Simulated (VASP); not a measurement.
Here is a VASP 6.6.1 calculation.

The input INCAR:

```
  PREC = Accurate
  ENCUT = 520
  EDIFF = 1E-8
  ISMEAR = -1
  SIGMA = 0.01
  LREAL = F
  LASPH = T
  NELM = 120
  ALGO = Normal
  ISIF = 2
  LWAVE = F
  LCHARG = F
  GGA = PS
  LEFG = T
  NBANDS = 33
  GGA_COMPAT = F
```

Contents of KPOINTS:

```
Automatic mesh
0
Gamma
  6 6 4
```

The input POSCAR:

```
ZrO2
1.0
    3.4882170000      0.0000000000      0.0000000000
    0.0000000000      3.4882170000      0.0000000000
    0.0000000000      0.0000000000      5.1770000000
Zr O
2 4
Direct
    0.0000000000      0.0000000000      0.0000000000
    0.5000000000      0.5000000000      0.5000000000
    0.0000000000      0.5000000000      0.2030000000
    0.0000000000      0.5000000000      0.7030000000
    0.5000000000      0.0000000000      0.2970000000
    0.5000000000      0.0000000000      0.7970000000
```

Potentials or basis: VASP PAW PBE potentials, release 64 (Zr_sv, O).

The run is started by

```console
$ cat potpaw_PBE.64/Zr_sv/POTCAR potpaw_PBE.64/O/POTCAR > POTCAR
$ mpirun -np 1 vasp_std > vasp.out
```

Question: What does it give for the largest force?

Answer: 0.197 eV/Å.

Question: Estimate the band gap on the k mesh.

Answer: 4.21 eV (least direct gap 4.34 eV).

Question: Estimate the pressure.

Answer: 15.9 GPa.

Forces on the atoms (eV/Å):
```
Zr   0.000  0.000  0.000
Zr   0.000  0.000  0.000
O    0.000  0.000  0.197
O    0.000  0.000  0.197
O    0.000  0.000 -0.197
O    0.000  0.000 -0.197
```

Caveat: the cell differs from its parent crystal (equal xx and yy strain of -3 %); the stress differs along the axes, from 8 to 20 GPa; without QUAD_EFG the Cq values of the log hold for a quadrupole moment of 1 mb, not for the nuclei; the PAW data sets were made with another functional, which shifts forces and pressure a little. A k mesh can miss the band edges.

Timing: the VASP run behind this (6 atoms in its input) took 1.9 min on one MPI rank of Intel Xeon 8259CL. The host was shared, so the time is rough.
